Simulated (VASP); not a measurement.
# WSeS in VASP: single point with LDA

Aim: the single point of WSeS with LDA.

All numbers are computed with VASP 6.6.1; they aren't measurements. Logs are shortened: lines on timing, memory, paths and dates and some standing lists are left out, and cuts for length are marked.

## 1. The cell of the first run

The cell holds a sheet with vacuum, 3 atoms: a = 3.186 Å, b = 3.186 Å, c = 30.200 Å, α = 90.00°, β = 90.00°, γ = 120.00°.

## 2. Single point, LDA

INCAR reads:

```
  PREC = Accurate
  ENCUT = 400
  EDIFF = 1E-6
  ISMEAR = 0
  SIGMA = 0.03
  LREAL = False
  LASPH = True
  NELM = 120
  ALGO = Normal
  ISIF = 2
  LWAVE = False
  LCHARG = False
  LDIPOL = True
  IDIPOL = 3
  DIPOL = 0.5 0.5 0.284
  GGA = CA
  NBANDS = 20
  GGA_COMPAT = False
  NELMDL = -8
```

KPOINTS reads:

```
regular mesh
0
Gamma
  12 12 1
```

POSCAR reads:

```
WSeS
1.0
    3.1856142160      0.0000000000      0.0000000000
   -1.5928071080      2.7588228377      0.0000000000
    0.0000000000      0.0000000000     30.1999999990
S W Se
1 1 1
Direct
    0.6666666667      0.3333333333      0.2315418570
    0.3333333333      0.6666666667      0.2821058814
    0.6666666667      0.3333333333      0.3383390166
```

Potentials or basis: VASP PAW LDA potentials, release 64 (S, W_sv, Se).

The run is started by

```bash
> cat potpaw_LDA.64/S/POTCAR potpaw_LDA.64/W_sv/POTCAR potpaw_LDA.64/Se/POTCAR > POTCAR
> mpirun -np 1 vasp_std > vasp.out
```

OUTCAR:

```text
PREC = Accurate
   ENCUT = 400
   EDIFF = 1E-6
   ISMEAR = 0
   LREAL = False
   LASPH = True
   NELM = 120
   ISIF = 2
   GGA = CA
   NELMDL = -8

 ion  position               nearest neighbor table
   1  0.667  0.333  0.232-   2 2.39   2 2.39   2 2.39
   2  0.333  0.667  0.282-   1 2.39   1 2.39   1 2.39   3 2.50   3 2.50   3 2.50
   3  0.667  0.333  0.338-   2 2.50   2 2.50   2 2.50

  LATTYP: Found a hexagonal cell.
 ALAT       =     3.1856142160
 C/A-ratio  =     9.4801184171

  Lattice vectors:

 A1 = (   3.1856142160,   0.0000000000,   0.0000000000)
 A2 = (  -1.5928071080,   2.7588228377,   0.0000000000)
 A3 = (   0.0000000000,   0.0000000000,  30.1999999990)

Analysis of symmetry for initial positions (statically):
=====================================================================
 Subroutine PRICEL returns:
 Original cell was already a primitive cell.

 Routine SETGRP: Setting up the symmetry group for a
 hexagonal supercell.

 Subroutine GETGRP returns: Found  6 space group operations
 (whereof  6 operations were pure point group operations)
 out of a pool of 24 trial point group operations.

The static configuration has the point symmetry C_3v.

Analysis of symmetry for dynamics (positions and initial velocities):
=====================================================================
 Subroutine PRICEL returns:
 Original cell was already a primitive cell.

 Routine SETGRP: Setting up the symmetry group for a
 hexagonal supercell.

 Subroutine GETGRP returns: Found  6 space group operations
 (whereof  6 operations were pure point group operations)
 out of a pool of 24 trial point group operations.

The dynamic configuration has the point symmetry C_3v.

 Subroutine INISYM returns: Found  6 space group operations
 (whereof  6 operations are pure point group operations),
 and found     1 'primitive' translations

----------------------------------------------------------------------------------------

                                     Primitive cell

  volume of cell :     265.4141

  direct lattice vectors                    reciprocal lattice vectors
     3.185614216  0.000000000  0.000000000     0.313911206  0.181236719  0.000000000
    -1.592807108  2.758822838  0.000000000     0.000000000  0.362473438  0.000000000
     0.000000000  0.000000000 30.199999999     0.000000000  0.000000000  0.033112583

  length of vectors
     3.185614216  3.185614216 30.199999999     0.362473438  0.362473438  0.033112583

  position of ions in fractional coordinates (direct lattice)
     0.666666667  0.333333333  0.231541857
     0.333333333  0.666666667  0.282105881
     0.666666667  0.333333333  0.338339017

  ion indices of the primitive-cell ions
   primitive index   ion index
                 1           1
                 2           2
                 3           3

----------------------------------------------------------------------------------------

 KPOINTS: regular mesh

Automatic generation of k-mesh.
 Grid dimensions read from file:
 generate k-points for:   12   12    1

 Generating k-lattice:

  Cartesian coordinates                     Fractional coordinates (reciprocal lattice)
     0.026159267  0.015103060  0.000000000     0.083333333  0.000000000  0.000000000
     0.000000000  0.030206120  0.000000000     0.000000000  0.083333333  0.000000000
     0.000000000  0.000000000  0.033112583     0.000000000  0.000000000  1.000000000

  Length of vectors
     0.030206120  0.030206120  0.033112583

  Shift w.r.t. Gamma in fractional coordinates (k-lattice)
     0.000000000  0.000000000  0.000000000

 Subroutine IBZKPT returns following result:
 ===========================================

 Found     19 irreducible k-points:

 Following reciprocal coordinates:
            Coordinates               Weight
  0.000000  0.000000  0.000000      1.000000
  0.083333  0.000000  0.000000      6.000000
  0.166667  0.000000  0.000000      6.000000
  0.250000  0.000000  0.000000      6.000000
  0.333333  0.000000  0.000000      6.000000
  0.416667  0.000000  0.000000      6.000000
[... 11 lines left out ...]
  0.333333  0.250000  0.000000     12.000000
  0.333333  0.333333  0.000000      2.000000
   k-points           NKPTS =     19   k-points in BZ     NKDIM =     19   number of bands    NBANDS=     20
   number of dos      NEDOS =    301   number of ions     NIONS =      3
   total plane-waves  NPLWV = 115200
   dimension x,y,z NGX =    24 NGY =   24 NGZ =  200
   dimension x,y,z NGXF=    48 NGYF=   48 NGZF=  400
   ions per type =               1   1   1
   NGX,Y,Z   is equivalent  to a cutoff of  12.52, 12.52, 11.01 a.u.
   NGXF,Y,Z  is equivalent  to a cutoff of  25.05, 25.05, 22.02 a.u.
 SYSTEM =  unknown system
   PREC   = accura    normal or accurate (medium, high low for compatibility)
   ISTART =      0    job   : 0-new  1-cont  2-samecut
   ICHARG =      2    charge: 1-file 2-atom 10-const
   ISPIN  =      1    spin polarized calculation?
   LNONCOLLINEAR =      F non collinear calculations
   LSORBIT =      F    spin-orbit coupling
   LASPH  =      T    aspherical Exc in radial PAW
   ENCUT  =  400.0 eV  29.40 Ry    5.42 a.u.   5.19  5.19 49.25*2*pi/ulx,y,z
   NELM   =    120;   NELMIN=  2; NELMDL= -8     # of ELM steps
   EDIFF  = 0.1E-05   stopping-criterion for ELM
   LREAL  =      F    real-space projection
   EDIFFG = 0.1E-04   stopping-criterion for IOM
   NSW    =      0    number of steps for IOM
   IBRION =     -1    ionic relax: 0-MD 1-quasi-New 2-CG
   NFREE  =      0    steps in history (QN), initial steepest desc. (CG)
   ISIF   =      2    stress and relaxation
   ISYM   =      2    0-nonsym 1-usesym 2-fastsym
   POTIM  = 0.5000    time-step for ionic-motion
   TEBEG  =    0.0;   TEEND  =   0.0 temperature during run
   PSTRESS=    0.0 pullay stress
   NELECT =      26.0000    total number of electrons
   NUPDOWN=      -1.0000    fix difference up-down
   EMIN   =  10.00;   EMAX   =-10.00  energy-range for DOS
   EFERMI =   0.00;   METHOD = LEGACY
   ISMEAR =     0;   SIGMA  =   0.03  broadening in eV -4-tet -1-fermi 0-gaus
   EFERMI_NEDOS =   21; number of points for ismear=-14 and -15
   IALGO  =     38    algorithm
   IMIX   =      4    mixing-type and parameters
     AMIX     =   0.40;   BMIX     =  1.00
     AMIX_MAG =   1.60;   BMIX_MAG =  1.00
  volume/ion in A,a.u.               =      88.47       597.03
  Fermi-wavevector in a.u.,A,eV,Ry     =   0.754672  1.426122  7.748914  0.569529
  Thomas-Fermi vector in A             =   1.852392
   LORBIT       =      0    0 simple, 1 ext, 2 COOP (PROOUT), +10 PAW based schemes
   GGA     = CA    functional components
   LHFCALC =     F    Hartree Fock is set to
   AEXX    =    0.0000 exact exchange contribution
   IVDW    =     0    specifies the selected vdW correction
   LEPSILON=     F    determine dielectric tensor
   LRPA    =     F    only Hartree local field effects (RPA)
 non-spin polarized calculation
 Gauss-broadening in eV      SIGMA  =   0.03
  energy-cutoff  :      400.00
  volume of cell :      265.41
 maximum number of plane-waves:      4859
 NGX is ok and might be reduce to    24

 number of electron      25.9999999 magnetization

 dipolmoment           0.000000      0.000000     -0.032749 electrons x Angstroem

 Free energy of the ion-electron system (eV)
  ---------------------------------------------------
  ext. energy  EPLUGINS =         0.00000000
  ---------------------------------------------------
  free energy    TOTEN  =       -25.10998372 eV

  energy without entropy =      -25.10998372  energy(sigma->0) =      -25.10998372

 E-fermi :  -2.8089     XC(G=0):  -2.7162

 val. band max:       -3.1243458133   @ k =   0.3333   0.3333   0.0000
 cond. band min:      -1.2890488901   @ k =   0.1667   0.1667   0.0000
 fundamental gap:      1.8352969231
 Fermi energy:        -2.8088837342

 k-point     1 :       0.0000    0.0000    0.0000
  band No.  band energies     occupation
      1     -76.5523      2.00000
      2     -41.1115      2.00000
      3     -40.9087      2.00000
      4     -40.9087      2.00000
      5     -18.0984      2.00000
      6     -16.4641      2.00000
[... 12 lines left out ...]
     19       2.2696      0.00000
     20       2.4484      0.00000

 k-point     2 :       0.0833    0.0000    0.0000
  band No.  band energies     occupation
      1     -76.5511      2.00000
      2     -41.1072      2.00000
      3     -40.9320      2.00000
      4     -40.9141      2.00000
      5     -17.9812      2.00000
      6     -16.4120      2.00000
[... 12 lines left out ...]
     19       2.5047      0.00000
     20       2.5996      0.00000

 k-point     3 :       0.1667    0.0000    0.0000
  band No.  band energies     occupation
      1     -76.5479      2.00000
      2     -41.0953      2.00000
      3     -40.9953      2.00000
      4     -40.9288      2.00000
      5     -17.6456      2.00000
      6     -16.2639      2.00000
[... 12 lines left out ...]
     19       2.9487      0.00000
     20       3.0135      0.00000

 k-point     4 :       0.2500    0.0000    0.0000
  band No.  band energies     occupation
      1     -76.5436      2.00000
      2     -41.0808      2.00000
      3     -41.0787      2.00000
      4     -40.9489      2.00000
      5     -17.1414      2.00000
      6     -16.0450      2.00000
[... 314 lines left out ...]
 k-point    18 :       0.3333    0.2500    0.0000
  band No.  band energies     occupation
      1     -76.5334      2.00000
      2     -41.1891      2.00000
      3     -41.0871      2.00000
      4     -41.0403      2.00000
      5     -15.6320      2.00000
      6     -15.3601      2.00000
[... 12 lines left out ...]
     19       4.5100      0.00000
     20       5.7519      0.00000

 k-point    19 :       0.3333    0.3333    0.0000
  band No.  band energies     occupation
      1     -76.5328      2.00000
      2     -41.1625      2.00000
      3     -41.1280      2.00000
      4     -41.0381      2.00000
      5     -15.5382      2.00000
      6     -15.3008      2.00000
[... 12 lines left out ...]
     19       3.8612      0.00000
     20       6.0040      0.00000

------------------------ aborting loop because EDIFF is reached ----------------------------------------

 vacuum level on the upper side and lower side of the slab       (xc-potential included)        -0.338         0.323

  FORCE on cell =-STRESS in cart. coord.  units (eV):
  Direction    XX          YY          ZZ          XY          YZ          ZX
  --------------------------------------------------------------------------------------
  -------------------------------------------------------------------------------------
  Total        0.1888658      0.1888658      0.2295948      0.0000000      0.0000000      0.0000000
  in kB        1.1400922      1.1400922      1.3859538      0.0000000      0.0000000      0.0000000
  external PRESSURE =       1.2220461 kB  Pullay stress =       0.0000000 kB

 VOLUME and BASIS-vectors are now :
 -----------------------------------------------------------------------------
  energy-cutoff  :      400.00
  volume of cell :      265.41
      direct lattice vectors                 reciprocal lattice vectors
     3.185614216  0.000000000  0.000000000     0.313911206  0.181236719  0.000000000
    -1.592807108  2.758822838  0.000000000     0.000000000  0.362473438  0.000000000
     0.000000000  0.000000000 30.199999999     0.000000000  0.000000000  0.033112583

 POSITION                                       TOTAL-FORCE (eV/Angst)
 -----------------------------------------------------------------------------------
      1.59281      0.91961      6.99256        -0.000000     -0.000000     -0.047814
     -0.00000      1.83922      8.51960         0.000000      0.000000     -0.059777
      1.59281      0.91961     10.21784         0.000000     -0.000000      0.107590
 -----------------------------------------------------------------------------------
    total drift:                               -0.000000      0.000000     -0.000258

  FREE ENERGIE OF THE ION-ELECTRON SYSTEM (eV)
  ---------------------------------------------------
  free  energy   TOTEN  =       -25.1099837161 eV

  energy  without entropy=      -25.1099837161  energy(sigma->0) =      -25.10998372

 vacuum level on the upper side and lower side of the slab         2.210         2.885
```

Run time: 3.3 min. Hardware: 1 thread of Intel Xeon 8481C, shared host; peak memory 0.3 GiB.

What came out:

```yaml
Free_energy: -25.1100 eV
Largest_force: 0.108 eV/Å
Band_gap_on_the_k_mesh: 1.84 eV (least direct gap 1.89 eV)
```

Forces on the atoms (eV/Å):
```
S    0.000  0.000 -0.048
W    0.000  0.000 -0.060
Se   0.000  0.000  0.108
```

Caveat: spin-orbit coupling is left out, which moves the levels of the heavy elements.
